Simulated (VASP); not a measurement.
# Al15N15O (a cell with a defect) in VASP: notebook

The runs below take Al15N15O (a cell with a defect) through electric field gradients, with PBE.

All numbers are computed with VASP 6.6.1; they aren't measurements. Logs are shortened: lines on timing, memory, paths and dates and some standing lists are left out, and cuts for length are marked.

### 1 The cell of the first run

The cell holds a defect, 31 atoms: a = 6.260 Å, b = 6.260 Å, c = 10.035 Å, α = 90.00°, β = 90.00°, γ = 120.00°.

### 2 Electric field gradients, PBE, collinear spin

Contents of INCAR:

```
PREC     = Accurate       # precision mode
ENCUT    = 520            # plane-wave cutoff, eV
EDIFF    = 1E-8           # SCF threshold, eV
ISMEAR   = 0              # smearing method
SIGMA    = 0.01           # smearing width, eV
LREAL    = Auto         
LASPH    = True           # aspherical terms in the spheres
NELM     = 150            # most SCF steps
ALGO     = Normal         # electronic algorithm
ISIF     = 2              # what is computed and relaxed
LWAVE    = False          # write WAVECAR
LCHARG   = False          # write CHGCAR
ISPIN    = 2              # spin polarisation
MAGMOM   = 0 0 0 0 0 0 0 0 0 0 0 0 0 0 0 0 0.01 0.01 0.19 0.26 0 0.01 0 0.25 0 0.01 0 0.01 0 0 0 # initial moments
LORBIT   = 11             # projections on sites
NUPDOWN  = 1.0            # fixed moment
GGA      = PE             # functional
LEFG     = True         
NELECT   = 127.0        
NBANDS   = 88             # bands
```

Contents of KPOINTS:

```
Automatic mesh
0
Gamma
  1 1 1
  0.25 0.25 0.25
```

Contents of POSCAR:

```
Al15N15O
1.0
    6.2595139128      0.0000000578      0.0000000000
   -3.1297570064      5.4208980350      0.0000000000
    0.0000000000      0.0000000000     10.0348065929
Al O N
15 1 15
Direct
    0.3337422060      0.1669133494      0.2518338195
    0.3293952949      0.1706651958      0.7482801178
    0.1652476506      0.3346818808      0.9974653799
    0.3365446694      0.6660887901      0.2541668900
    0.1699258439      0.8320841155      0.4990664715
    0.3306306699      0.6648774629      0.7462861452
    0.1670807430      0.8345691024      1.0008723257
    0.8338379121      0.1636096663      0.2540993459
    0.6680498695      0.3299686173      0.4990580010
    0.8351604387      0.1693610195      0.7463569974
    0.6653845316      0.3330696919      1.0009310268
    0.8340170295      0.6664767841      0.2500167301
    0.6683809859      0.8312116821      0.5029795773
    0.8330364587      0.6670905897      0.7492664088
    0.6658701969      0.8341866184      0.9987928740
    0.3442140589      0.1559830007      0.4336437566
    0.1687509733      0.3313918555      0.1904093895
    0.3320436579      0.1676446188      0.9409330702
    0.1656012600      0.3344756164      0.7038160116
    0.3538559775      0.6990968757      0.4371433961
    0.1686958950      0.8327343163      0.1905490954
    0.3319087515      0.6713306110      0.9402953514
    0.1678313896      0.8365869707      0.6884123502
    0.7993930455      0.1449055214      0.4368128037
    0.6680014726      0.3321976266      0.1904900035
    0.8285085608      0.1680938394      0.9404114537
    0.6636274655      0.3322169716      0.6884561639
    0.8344402598      0.6654206615      0.4396743393
    0.6698263999      0.8301645677      0.1869978621
    0.8324623830      0.6676186887      0.9395492811
    0.6678672787      0.8319503619      0.6933158708
```

Potentials or basis: VASP PAW PBE potentials, release 64 (Al, O, N).

On the command line:

```sh
cat potpaw_PBE.64/Al/POTCAR potpaw_PBE.64/O/POTCAR potpaw_PBE.64/N/POTCAR > POTCAR
mpirun -np 1 vasp_std > vasp.out
```

OUTCAR:

```text
PREC = Accurate
   ENCUT = 520
   EDIFF = 1E-8
   ISMEAR = 0
   LREAL = Auto
   LASPH = True
   NELM = 150
   ISIF = 2
   ISPIN = 2
   LORBIT = 11
   NUPDOWN = 1.0
   GGA = PE
   NELECT = 127.0

 ion  position               nearest neighbor table
   1  0.334  0.167  0.252-  16 1.83  17 1.89  21 1.91  25 1.91   9 3.07   5 3.07  11 3.09   7 3.10
                             4 3.12   8 3.12  12 3.13  12 3.13   3 3.14   8 3.14   4 3.14
   2  0.329  0.171  0.748-  19 1.83  23 1.91  27 1.91  18 1.93   3 3.07  10 3.09   6 3.09   5 3.10
                             9 3.10   7 3.12  11 3.12  14 3.13  14 3.13   6 3.17  10 3.17
   3  0.165  0.335  0.997-  18 1.90  22 1.91  26 1.91  17 1.94   2 3.07  10 3.09   6 3.09   7 3.12
                            11 3.12  15 3.13  15 3.13  11 3.14   7 3.14   1 3.14   8 3.14   4 3.14
   4  0.337  0.666  0.254-  20 1.84  21 1.92  17 1.92  29 1.93   5 3.05  13 3.08  12 3.11   8 3.11
                             1 3.12  15 3.12   7 3.13   3 3.14   1 3.14   8 3.15  12 3.15
   5  0.170  0.832  0.499-  20 1.83  16 1.88  23 1.90  28 1.91   4 3.05   6 3.05   1 3.07  12 3.09
                             2 3.10  14 3.10   9 3.12  13 3.12  13 3.14   9 3.14
   6  0.331  0.665  0.746-  19 1.84  31 1.90  23 1.90  22 1.95  13 3.05   5 3.05   2 3.09   3 3.09
                            10 3.10  15 3.12  14 3.12   7 3.13  14 3.14  10 3.16   2 3.17
   7  0.167  0.835  0.001-  22 1.88  18 1.90  21 1.90  30 1.92  12 3.08   1 3.10  14 3.11  11 3.12
                             2 3.12  15 3.12   3 3.12   6 3.13   4 3.13  15 3.14   3 3.14  11 3.14
   8  0.834  0.164  0.254-  24 1.84  25 1.92  17 1.92  29 1.93   9 3.05  13 3.08  12 3.11   4 3.11
                             1 3.12  15 3.12  11 3.13   3 3.14   1 3.14   4 3.15  12 3.15
   9  0.668  0.330  0.499-  24 1.83  16 1.88  27 1.90  28 1.91   8 3.05  10 3.05   1 3.07  12 3.09
[... 15 lines left out ...]
  18  0.332  0.168  0.941-   3 1.90   7 1.90  11 1.90   2 1.93
  19  0.166  0.334  0.704-   2 1.83   6 1.84  10 1.84
  20  0.354  0.699  0.437-   5 1.83  13 1.84   4 1.84
  21  0.169  0.833  0.191-   7 1.90  12 1.91   1 1.91   4 1.92
  22  0.332  0.671  0.940-   7 1.88  15 1.90   3 1.91   6 1.95
  23  0.168  0.837  0.688-   5 1.90   6 1.90   2 1.91  14 1.91
  24  0.799  0.145  0.437-  13 1.83   9 1.83   8 1.84
  25  0.668  0.332  0.190-  11 1.90  12 1.91   1 1.91   8 1.92
  26  0.829  0.168  0.940-  11 1.88  15 1.90   3 1.91  10 1.95
  27  0.664  0.332  0.688-   9 1.90  10 1.90   2 1.91  14 1.92
  28  0.834  0.665  0.440-  12 1.90  13 1.91   9 1.91   5 1.91
  29  0.670  0.830  0.187-  12 1.89  15 1.89   4 1.93   8 1.93
  30  0.832  0.668  0.940-  15 1.90  14 1.91  11 1.92   7 1.92
  31  0.668  0.832  0.693-  14 1.88   6 1.90  10 1.90  13 1.91

  LATTYP: Found a hexagonal cell.
 ALAT       =     6.2595139128
 C/A-ratio  =     1.6031287306

[... 1205 lines left out ...]
      1.52771      0.92516      7.50885        -0.026150      0.018881      0.026106
     -0.01310      1.81428     10.00937        -0.120304      0.069950     -0.122090
      0.02191      3.61080      2.55052         0.098751     -0.061312     -0.152422
     -1.54057      4.51064      5.00804        -0.198557      0.135697      0.096372
     -0.01132      3.60423      7.48884         0.096973     -0.255976      0.050694
[... 23 lines left out ...]
      3.12133      3.61909      9.42820         0.175112     -0.101689      0.015360
      1.57672      4.50992      6.95729        -0.174262      0.116231     -0.184590
 -----------------------------------------------------------------------------------
    total drift:                                0.001287      0.002235      0.010622

  FREE ENERGIE OF THE ION-ELECTRON SYSTEM (eV)
  ---------------------------------------------------
  free  energy   TOTEN  =      -223.5595607578 eV

  energy  without entropy=     -223.5595607578  energy(sigma->0) =     -223.55956076

 Electric field gradients (V/A^2)
---------------------------------------------------------------------
 ion       V_xx      V_yy      V_zz      V_xy      V_xz      V_yz
---------------------------------------------------------------------
   1      -5.943    -2.757     8.700     2.810    -5.256     3.045
   2     -12.349     0.477    11.872    11.210    -2.326     1.321
   3      -4.514    -2.811     7.325     1.503    -0.267     0.160
   4       9.186     6.829   -16.015     0.513     0.477    -6.773
   5     -16.167    20.390    -4.223     2.395     9.961    -7.996
   6       2.582   -18.504    15.921    -0.006    -0.351    -2.037
[... 23 lines left out ...]
  30       3.350     4.766    -8.116     1.289     0.386    -0.202
  31       5.014     2.944    -7.958    -1.838    -1.943     1.184
---------------------------------------------------------------------

 Electric field gradients after diagonalization (V/A^2)
 (convention: |V_zz| > |V_xx| > |V_yy|)
----------------------------------------------------------------------
 ion       V_xx      V_yy      V_zz     asymmetry (V_yy - V_xx)/ V_zz
----------------------------------------------------------------------
   1      -9.597    -1.120    10.717       0.791
   2      12.103     6.979   -19.082       0.269
   3      -5.397    -1.935     7.332       0.472
   4       9.391     8.494   -17.885       0.050
   5     -22.680    -0.088    22.768       0.992
   6      16.051     2.573   -18.624       0.724
[... 23 lines left out ...]
  30       5.528     2.605    -8.133       0.359
  31       6.447     1.870    -8.317       0.550
----------------------------------------------------------------------

           NMR quadrupolar parameters

 Cq : quadrupolar parameter    Cq=e*Q*V_zz/h
 eta: asymmetry parameters     (V_yy - V_xx)/ V_zz
 Q  : nuclear electric quadrupole moment in mb (millibarn)
----------------------------------------------------------------------
 ion       Cq(MHz)       eta       Q (mb)
----------------------------------------------------------------------
   1       0.026       0.791       1.000
   2      -0.046       0.269       1.000
   3       0.018       0.472       1.000
   4      -0.043       0.050       1.000
   5       0.055       0.992       1.000
   6      -0.045       0.724       1.000
[... 23 lines left out ...]
  30      -0.020       0.359       1.000
  31      -0.020       0.550       1.000
----------------------------------------------------------------------

 total charge

# of ion       s       p       d       tot
------------------------------------------
    1        0.371   0.425   0.000   0.796
    2        0.379   0.441   0.000   0.821
    3        0.374   0.425   0.000   0.798
    4        0.376   0.435   0.000   0.811
    5        0.372   0.429   0.000   0.801
    6        0.378   0.437   0.000   0.815
[... 23 lines left out ...]
   30        1.230   2.613   0.000   3.843
   31        1.230   2.627   0.000   3.858
--------------------------------------------------
tot         25.710  49.123   0.000  74.834

 magnetization (x)

# of ion       s       p       d       tot
------------------------------------------
    1       -0.000   0.000   0.000   0.000
    2       -0.000  -0.000   0.000  -0.001
    3        0.000   0.000   0.000   0.000
    4       -0.001  -0.001   0.000  -0.001
    5       -0.001  -0.001   0.000  -0.001
    6       -0.001  -0.001   0.000  -0.001
[... 23 lines left out ...]
   30       -0.000   0.000   0.000   0.000
   31       -0.000  -0.001   0.000  -0.001
--------------------------------------------------
tot          0.015   0.656   0.000   0.671
```

stdout:

```text
POSCAR found type information on POSCAR AlO N
 POSCAR found :  3 types and      31 ions
 scaLAPACK will be used
 LDA part: xc-table for (Slater+PW92), standard interpolation
 POSCAR, INCAR and KPOINTS ok, starting setup
 FFT: planning ... GRIDC
 FFT: planning ... GRID_SOFT
 FFT: planning ... GRID
 WAVECAR not read
 entering main loop
 the old and the new charge density differ
 old charge density:   126.00000 new  127.00000
    0.334E+01
ion   1
     0.0000349    -0.1503367    -0.1767671    -0.3374201     0.3052882     0.0848651
     0.0000480    -0.1503367    -0.1767671    -0.3374201     0.3052882     0.0848651
     0.0000661    -0.1503367    -0.1767671    -0.3374201     0.3052882     0.0848651
     0.0000910    -0.1503367    -0.1767671    -0.3374201     0.3052882     0.0848651

     0.0000349    -2.4003698    -2.6897769    -6.6097573     4.6452067     1.3573706
     0.0000480    -2.4003678    -2.6897746    -6.6097516     4.6452028     1.3573694
     0.0000661    -2.4003644    -2.6897709    -6.6097421     4.6451963     1.3573675
     0.0000910    -2.4003588    -2.6897646    -6.6097263     4.6451854     1.3573643
[... 100 lines left out ...]
ion  11
     0.0000349    -0.1344889     0.0877561    -0.0368069    -0.0793921     0.1421241
     0.0000480    -0.1344889     0.0877561    -0.0368069    -0.0793921     0.1421241
     0.0000661    -0.1344889     0.0877561    -0.0368069    -0.0793921     0.1421241
     0.0000910    -0.1344889     0.0877561    -0.0368069    -0.0793921     0.1421241

     0.0000349    -2.0722805     1.3657499    -0.2830805    -1.2339146     2.1995393
     0.0000480    -2.0722787     1.3657488    -0.2830803    -1.2339136     2.1995374
     0.0000661    -2.0722758     1.3657468    -0.2830800    -1.2339119     2.1995343
     0.0000910    -2.0722710     1.3657436    -0.2830
```

Run time: 7.7 min. Hardware: 1 thread of Intel Xeon 6975P-C (Granite Rapids), shared host; peak memory 0.7 GiB.

Results:

```yaml
Free_energy: -223.5596 eV
Largest_force: 0.292 eV/Å
Net_moment: 1.00 μB per cell
Site_moments: Al +0.00, -0.00, -0.01 (each value once); O +0.00; N +0.01, +0.13, +0.26, +0.00, -0.00 (each value once) μB
Largest_electric_field_gradient_by_atom: Al +10.7, -19.1, +7.3, -17.9, +22.8, -18.6, -4.4, -18.2, -22.9, -4.3, -4.0, +11.8, -5.4, -2.5 (each value once); O -64.9; N -6.9, -8.5, +4.9, +37.5, -8.7, -9.8, -6.4, +37.2, -9.7, -6.3, +9.6, -12.0, -8.1, -8.3 (each value once) V/Å²
Valence_electrons_inside_the_program's_atomic_spheres: Al 0.80, 0.82, 0.81, 0.84 (each value once); O 5.13; N 3.83, 3.85, 3.80, 3.84, 3.86 (each value once)
```

Forces in eV/Å, atoms in the order of the input:
```
Al   0.086 -0.059 -0.032
Al  -0.026  0.019  0.026
Al  -0.120  0.070 -0.122
Al   0.099 -0.061 -0.152
Al  -0.199  0.136  0.096
Al   0.097 -0.256  0.051
Al  -0.094  0.089 -0.036
Al   0.119 -0.064 -0.170
Al  -0.224  0.108  0.105
Al   0.272  0.038  0.050
Al  -0.127  0.034 -0.053
Al   0.111 -0.052 -0.005
Al   0.134 -0.104  0.238
Al   0.153 -0.092  0.015
Al  -0.147  0.077 -0.038
O    0.177 -0.112  0.002
N   -0.206  0.115  0.082
N    0.238 -0.115  0.095
N   -0.183  0.097  0.029
N    0.022 -0.151 -0.119
N   -0.165  0.061  0.048
N    0.192 -0.061  0.046
N   -0.153  0.068  0.006
N    0.159  0.103 -0.099
N   -0.149  0.078  0.054
N    0.157 -0.133  0.033
N   -0.144  0.098 -0.001
N    0.085 -0.046 -0.041
N   -0.165  0.103  0.063
N    0.175 -0.102  0.015
N   -0.174  0.116 -0.185
```

Electric field gradients, principal values (V/Å²):
```
 atom    least   middle  greatest (by size)
 1 Al   -1.120   -9.597              10.717
 2 Al    6.979   12.103             -19.082
 3 Al   -1.935   -5.397               7.332
 4 Al    8.494    9.391             -17.885
 5 Al   -0.088  -22.680              22.768
 6 Al    2.573   16.051             -18.624
 7 Al    1.062    3.350              -4.412
 8 Al    8.641    9.568             -18.209
 9 Al    0.017   22.919             -22.936
10 Al    2.576   16.031             -18.607
11 Al    0.942    3.378              -4.320
12 Al    1.556    2.434              -3.990
13 Al   -2.136   -9.693              11.829
14 Al    2.527    2.852              -5.379
15 Al    1.184    1.305              -2.488
 16 O   25.769   39.149             -64.918
 17 N    3.127    3.820              -6.947
 18 N    2.266    6.251              -8.517
 19 N   -2.137   -2.763               4.900
 20 N  -15.741  -21.724              37.465
 21 N    2.979    5.721              -8.700
 22 N    4.540    5.270              -9.810
 23 N    0.399    5.952              -6.351
 24 N  -15.623  -21.545              37.168
 25 N    2.874    5.866              -8.741
 26 N    4.535    5.213              -9.748
 27 N    0.345    5.923              -6.268
 28 N   -1.773   -7.814               9.588
 29 N    4.176    7.775             -11.951
 30 N    2.605    5.528              -8.133
 31 N    1.870    6.447              -8.317
```

Caveat: the k points lie up to 0.58 Å⁻¹ apart; the cell carries a net charge on a neutralising background, which shifts energy and pressure; without QUAD_EFG the Cq values of the log hold for a quadrupole moment of 1 mb, not for the nuclei; the total moment is fixed, so each spin has its own Fermi level and the state may be an excited one.

[end of part 1 of 2]
